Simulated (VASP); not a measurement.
# CuO (C2/c) in VASP: single point with r2SCAN+U

Aim: the single point of CuO with r2SCAN+U.

Everything below comes from runs of VASP 6.6.1. Logs are shortened: lines on timing, memory, paths and dates and some standing lists are left out, and cuts for length are marked.

### 1 The cell of the first run

The structure is monoclinic, space group C2/c (No. 15). The conventional cell has a = 4.684 Å, b = 3.423 Å, c = 5.129 Å, α = 90.00°, β = 99.54°, γ = 90.00°. Within 2.6 Å of Cu (site symmetry -1) lie 4 O at 1.95 to 1.96 Å. O (site symmetry 2) has 6 Cu at 1.95 to 2.78 Å and 6 O at 2.62 to 2.90 Å within 3.0 Å.

### 2 Single point, r2SCAN+U, collinear spin

POSCAR

```
CuO
1.0
    2.3418500000     -1.7113000000      0.0000000000
    2.3418500000      1.7113000000      0.0000000000
   -0.8500300000      0.0000000000      5.0578700000
Cu O
2 2
Direct
    0.0000000000      0.5000000000      0.0000000000
    0.5000000000      0.0000000000      0.5000000000
    0.5816000000      0.4184000000      0.2500000000
    0.4184000000      0.5816000000      0.7500000000
```

INCAR.step1

```
SYSTEM = CuO
PREC = Accurate ; ENCUT = 660
ISMEAR = 0 ; SIGMA = 0.1
LREAL = .False. ; LASPH = .True.
NELM = 200 ; ISPIN = 2
MAGMOM = 1 1 0 0 ; LMAXMIX = 4
LDAU = .True. ; LDAUTYPE = 2
LDAUL = 2 -1 ; LDAUU = 4 0
LDAUJ = 0 0 ; NBANDS = 29
GGA = PE ; ALGO = Normal
EDIFF = 1E-5 ; LWAVE = .True.
LCHARG = .False. ; GGA_COMPAT = .False.
```

INCAR.step2

```
SYSTEM = CuO
PREC = Accurate ; ENCUT = 660
EDIFF = 1E-6 ; ISMEAR = 0
SIGMA = 0.1 ; LREAL = .False.
LASPH = .True. ; NELM = 200
ALGO = Normal ; ISIF = 2
LWAVE = .False. ; LCHARG = .True.
ISPIN = 2 ; MAGMOM = 1 1 0 0
LORBIT = 11 ; LMAXMIX = 4
LDAU = .True. ; LDAUTYPE = 2
LDAUL = 2 -1 ; LDAUU = 4 0
LDAUJ = 0 0 ; LDAUPRINT = 1
METAGGA = R2SCAN ; LMIXTAU = .True.
LELF = .True. ; LVHAR = .True.
NBANDS = 29 ; ISTART = 1
GGA_COMPAT = .False.
```

KPOINTS

```
regular mesh
0
Gamma
  6 6 4
  0 0 0
```

Potentials or basis: VASP PAW PBE potentials, release 64 (Cu, O).

Started as:

```sh
cat potpaw_PBE.64/Cu/POTCAR potpaw_PBE.64/O/POTCAR > POTCAR
cp INCAR.step1 INCAR
mpirun -np 1 vasp_std > vasp.out
cp INCAR.step2 INCAR
mpirun -np 1 vasp_std > vasp.out
```

OUTCAR:

```text
SYSTEM = CuO
   PREC = Accurate
   ENCUT = 660
   EDIFF = 1E-6
   ISMEAR = 0
   LREAL = .False.
   LASPH = .True.
   NELM = 200
   ISIF = 2
   ISPIN = 2
   LORBIT = 11
   METAGGA = R2SCAN
   ISTART = 1

 ion  position               nearest neighbor table
   1  0.000  0.500  0.000-   3 1.95   4 1.95   4 1.96   3 1.96
   2  0.500  0.000  0.500-   4 1.95   3 1.95   4 1.96   3 1.96
   3  0.582  0.418  0.250-   2 1.95   1 1.95   2 1.96   1 1.96
   4  0.418  0.582  0.750-   1 1.95   2 1.95   2 1.96   1 1.96

  LATTYP: Found a base centered monoclinic cell.
 ALAT       =     4.6837000000
 B/A-ratio  =     0.7307470589
 C/A-ratio  =     1.0950319242
 COS(beta)  =    -0.1657365915

  Lattice vectors:

 A1 = (   2.3418500000,  -1.7113000000,   0.0000000000)
 A2 = (   2.3418500000,   1.7113000000,   0.0000000000)
 A3 = (  -0.8500300000,   0.0000000000,   5.0578700000)

Analysis of symmetry for initial positions (statically):
=====================================================================
 Subroutine PRICEL returns:
 Original cell was already a primitive cell.

 Routine SETGRP: Setting up the symmetry group for a
 base centered monoclinic supercell.

 Subroutine GETGRP returns: Found  4 space group operations
 (whereof  2 operations were pure point group operations)
 out of a pool of  4 trial point group operations.

The static configuration has the point symmetry S_2 .
 The point group associated with its full space group is C_2h.

Analysis of symmetry for dynamics (positions and initial velocities):
=====================================================================
 Subroutine PRICEL returns:
 Original cell was already a primitive cell.

 Routine SETGRP: Setting up the symmetry group for a
 base centered monoclinic supercell.

 Subroutine GETGRP returns: Found  4 space group operations
 (whereof  2 operations were pure point group operations)
 out of a pool of  4 trial point group operations.

The dynamic configuration has the point symmetry S_2 .
 The point group associated with its full space group is C_2h.

Analysis of structural, dynamic, and magnetic symmetry:
=====================================================================
 Subroutine PRICEL returns:
 Original cell was already a primitive cell.

 Routine SETGRP: Setting up the symmetry group for a
 base centered monoclinic supercell.

 Subroutine GETGRP returns: Found  4 space group operations
 (whereof  2 operations were pure point group operations)
 out of a pool of  4 trial point group operations.

The overall configuration has the point symmetry S_2 .
 The point group associated with its full space group is C_2h.

 Subroutine INISYM returns: Found  4 space group operations
 (whereof  2 operations are pure point group operations),
 and found     1 'primitive' translations

----------------------------------------------------------------------------------------

                                     Primitive cell

  volume of cell :      40.5399

  direct lattice vectors                    reciprocal lattice vectors
     2.341850000 -1.711300000  0.000000000     0.213506416 -0.292175539  0.035882073
     2.341850000  1.711300000  0.000000000     0.213506416  0.292175539  0.035882073
    -0.850030000  0.000000000  5.057870000     0.000000000  0.000000000  0.197711685

  length of vectors
[... 150 lines left out ...]
  o =  0.3281  v =  0.0000  0.0000  0.0000  0.0000  0.0000  0.1103  0.5555 -0.0098 -0.7827  0.2582      0.0000  0.0000  0.0000  0.0000  0.0000  0.0000  0.0000  0.0000  0.0000  0.0000
  o =  0.9540  v =  0.0000  0.0000  0.0000  0.0000  0.0000  0.8445  0.1798 -0.4428  0.2168 -0.1071      0.0000  0.0000  0.0000  0.0000  0.0000  0.0000  0.0000  0.0000  0.0000  0.0000
  o =  0.9637  v =  0.8620  0.1508 -0.4431  0.1863 -0.0566  0.0000  0.0000  0.0000  0.0000  0.0000      0.0000  0.0000  0.0000  0.0000  0.0000  0.0000  0.0000  0.0000  0.0000  0.0000
  o =  0.9705  v =  0.0000  0.0000  0.0000  0.0000  0.0000  0.0644  0.2096  0.2158  0.4344  0.8466      0.0000  0.0000  0.0000  0.0000  0.0000  0.0000  0.0000  0.0000  0.0000  0.0000
  o =  0.9713  v =  0.0000  0.0000  0.0000  0.0000  0.0000 -0.1702  0.7589  0.2686  0.3686 -0.4325      0.0000  0.0000  0.0000  0.0000  0.0000  0.0000  0.0000  0.0000  0.0000  0.0000
  o =  0.9754  v =  0.0478 -0.6658 -0.3381 -0.5828 -0.3170  0.0000  0.0000  0.0000  0.0000  0.0000      0.0000  0.0000  0.0000  0.0000  0.0000  0.0000  0.0000  0.0000  0.0000  0.0000
  o =  0.9765  v = -0.1261  0.4235  0.0086 -0.0112 -0.8970  0.0000  0.0000  0.0000  0.0000  0.0000      0.0000  0.0000  0.0000  0.0000  0.0000  0.0000  0.0000  0.0000  0.0000  0.0000
  o =  0.9800  v =  0.0000  0.0000  0.0000  0.0000  0.0000  0.4915 -0.1982  0.8277 -0.1262 -0.1346      0.0000  0.0000  0.0000  0.0000  0.0000  0.0000  0.0000  0.0000  0.0000  0.0000
  o =  0.9815  v = -0.4815  0.1906 -0.8302  0.1439  0.1479  0.0000  0.0000  0.0000  0.0000  0.0000      0.0000  0.0000  0.0000  0.0000  0.0000  0.0000  0.0000  0.0000  0.0000  0.0000
  o =  1.0302  v = -0.0834 -0.5642  0.0066  0.7777 -0.2643  0.0000  0.0000  0.0000  0.0000  0.0000      0.0000  0.0000  0.0000  0.0000  0.0000  0.0000  0.0000  0.0000  0.0000  0.0000

atom =   2  type =  1  l = 2

 onsite density matrix

spin component  1

  0.9686  0.0004 -0.0069  0.0058 -0.0015
  0.0004  0.9930  0.0004  0.0242 -0.0080
 -0.0069  0.0004  0.9773  0.0005 -0.0011
  0.0058  0.0242  0.0005  1.0083 -0.0110
 -0.0015 -0.0080 -0.0011 -0.0110  0.9802

spin component  2

  0.9532 -0.0429 -0.0107 -0.0518  0.0174
 -0.0429  0.7726 -0.0034 -0.2791  0.0918
 -0.0107 -0.0034  0.9737 -0.0042 -0.0003
 -0.0518 -0.2791 -0.0042  0.5765  0.1302
  0.0174  0.0918 -0.0003  0.1302  0.9278

 occupancies and eigenvectors

  o =  0.3281  v =  0.0000  0.0000  0.0000  0.0000  0.0000 -0.1103 -0.5555 -0.0098 -0.7827  0.2582      0.0000  0.0000  0.0000  0.0000  0.0000  0.0000  0.0000  0.0000  0.0000  0.0000
  o =  0.9540  v =  0.0000  0.0000  0.0000  0.0000  0.0000 -0.8445 -0.1798 -0.4428  0.2168 -0.1071      0.0000  0.0000  0.0000  0.0000  0.0000  0.0000  0.0000  0.0000  0.0000  0.0000
  o =  0.9637  v =  0.8620  0.1508  0.4431 -0.1863  0.0566  0.0000  0.0000  0.0000  0.0000  0.0000      0.0000  0.0000  0.0000  0.0000  0.0000  0.0000  0.0000  0.0000  0.0000  0.0000
  o =  0.9705  v =  0.0000  0.0000  0.0000  0.0000  0.0000 -0.0644 -0.2096  0.2158  0.4344  0.8466      0.0000  0.0000  0.0000  0.0000  0.0000  0.0000  0.0000  0.0000  0.0000  0.0000
  o =  0.9713  v =  0.0000  0.0000  0.0000  0.0000  0.0000  0.1702 -0.7589  0.2686  0.3686 -0.4325      0.0000  0.0000  0.0000  0.0000  0.0000  0.0000  0.0000  0.0000  0.0000  0.0000
  o =  0.9754  v = -0.0478  0.6658 -0.3381 -0.5828 -0.3170  0.0000  0.0000  0.0000  0.0000  0.0000      0.0000  0.0000  0.0000  0.0000  0.0000  0.0000  0.0000  0.0000  0.0000  0.0000
  o =  0.9765  v =  0.1261 -0.4235  0.0086 -0.0112 -0.8970  0.0000  0.0000  0.0000  0.0000  0.0000      0.0000  0.0000  0.0000  0.0000  0.0000  0.0000  0.0000  0.0000  0.0000  0.0000
  o =  0.9800  v =  0.0000  0.0000  0.0000  0.0000  0.0000 -0.4915  0.1982  0.8277 -0.1262 -0.1346      0.0000  0.0000  0.0000  0.0000  0.0000  0.0000  0.0000  0.0000  0.0000  0.0000
  o =  0.9815  v = -0.4815  0.1906  0.8302 -0.1439 -0.1479  0.0000  0.0000  0.0000  0.0000  0.0000      0.0000  0.0000  0.0000  0.0000  0.0000  0.0000  0.0000  0.0000  0.0000  0.0000
  o =  1.0302  v =  0.0834  0.5642  0.0066  0.7777 -0.2643  0.0000  0.0000  0.0000  0.0000  0.0000      0.0000  0.0000  0.0000  0.0000  0.0000  0.0000  0.0000  0.0000  0.0000  0.0000

 number of electron      33.9999996 magnetization       1.9999999

 Free energy of the ion-electron system (eV)
  ---------------------------------------------------
  ext. energy  EPLUGINS =         0.00000000
  ---------------------------------------------------
  free energy    TOTEN  =       -34.56852624 eV

  energy without entropy =      -34.56852624  energy(sigma->0) =      -34.56852624

 E-fermi :   5.4974     XC(G=0): -12.5885

 val. band max:        5.0217705645   @ k =   0.5000   0.5000   0.0000
 cond. band min:       6.1222642471   @ k =  -0.3333   0.3333   0.0000
 fundamental gap:      1.1004936826
 Fermi energy:         5.4973855042

 spin component 1

 k-point     1 :       0.0000    0.0000    0.0000
  band No.  band energies     occupation
      1     -15.4564      1.00000
      2     -14.1419      1.00000
      3      -3.2962      1.00000
      4      -2.5614      1.00000
      5      -2.1628      1.00000
      6      -0.2881      1.00000
[... 1529 lines left out ...]
     28      28.1732      0.00000
     29      28.6328      0.00000

 [... further k-points ...]

------------------------ aborting loop because EDIFF is reached ----------------------------------------

  FORCE on cell =-STRESS in cart. coord.  units (eV):
  Direction    XX          YY          ZZ          XY          YZ          ZX
  --------------------------------------------------------------------------------------
  -------------------------------------------------------------------------------------
  Total       -0.6740987     -0.3212986     -0.4259521      0.0000000      0.0000000      0.2058360
  in kB      -26.6410415    -12.6980347    -16.8340451      0.0000000      0.0000000      8.1348389
  external PRESSURE =     -18.7243738 kB  Pullay stress =       0.0000000 kB

 VOLUME and BASIS-vectors are now :
 -----------------------------------------------------------------------------
  energy-cutoff  :      660.00
  volume of cell :       40.54
      direct lattice vectors                 reciprocal lattice vectors
     2.341850000 -1.711300000  0.000000000     0.213506416 -0.292175539  0.035882073
     2.341850000  1.711300000  0.000000000     0.213506416  0.292175539  0.035882073
    -0.850030000  0.000000000  5.057870000     0.000000000  0.000000000  0.197711685

 POSITION                                       TOTAL-FORCE (eV/Angst)
 -----------------------------------------------------------------------------------
      1.17092      0.85565      0.00000        -0.000000     -0.000000      0.000000
      0.74591     -0.85565      2.52894        -0.000000     -0.000000      0.000000
      2.12934     -0.27928      1.26447        -0.000000      0.030228      0.000000
      1.70433      0.27928      3.79340         0.000000     -0.030228     -0.000000
 -----------------------------------------------------------------------------------
    total drift:                                0.000000      0.000000     -0.000000

  FREE ENERGIE OF THE ION-ELECTRON SYSTEM (eV)
  ---------------------------------------------------
  free  energy   TOTEN  =       -34.5685262431 eV

  energy  without entropy=      -34.5685262431  energy(sigma->0) =      -34.56852624

 total charge

# of ion       s       p       d       tot
------------------------------------------
    1        0.379   0.406   9.111   9.897
    2        0.379   0.406   9.111   9.897
    3        1.556   3.485   0.000   5.041
    4        1.556   3.485   0.000   5.041
--------------------------------------------------
tot          3.870   7.783  18.222  29.875

 magnetization (x)

# of ion       s       p       d       tot
------------------------------------------
    1       -0.007  -0.001   0.724   0.716
    2       -0.007  -0.001   0.724   0.716
    3        0.019   0.244   0.000   0.263
    4        0.019   0.244   0.000   0.263
--------------------------------------------------
tot          0.025   0.486   1.448   1.959
```

Run time: 11 min. Hardware: 1 thread of AMD EPYC 9755, shared host; peak memory 0.24 GiB.

Results:

* Free energy: -34.5685 eV
* Pressure: -1.9 GPa
* Largest force: 0.030 eV/Å
* Band gap on the k mesh: 1.10 eV (least direct gap 1.14 eV)
* Net moment: 2.00 μB per cell
* Site moments: Cu +0.72; O +0.26 μB
* Valence electrons inside the program's atomic spheres: Cu 9.90; O 5.04

Forces on the atoms (eV/Å):
```
Cu   0.000  0.000  0.000
Cu   0.000  0.000  0.000
O    0.000  0.030  0.000
O    0.000 -0.030  0.000
```

Stress tensor (GPa, compression positive):
```
-2.66  0.00  0.81
 0.00 -1.27  0.00
 0.81  0.00 -1.68
```

Eigenvalues of the final occupation matrices:
| site | spin | trace | eigenvalues |
| --- | --- | --- | --- |
| site 1 d | 1 | 4.93 | 0.96 0.98 0.98 0.98 1.03 |
| site 1 d | 2 | 4.20 | 0.33 0.95 0.97 0.97 0.98 |
| site 2 d | 1 | 4.93 | 0.96 0.98 0.98 0.98 1.03 |
| site 2 d | 2 | 4.20 | 0.33 0.95 0.97 0.97 0.98 |

Caveat: the PAW data sets were made with another functional, which shifts forces and pressure a little. A k mesh can miss the band edges.
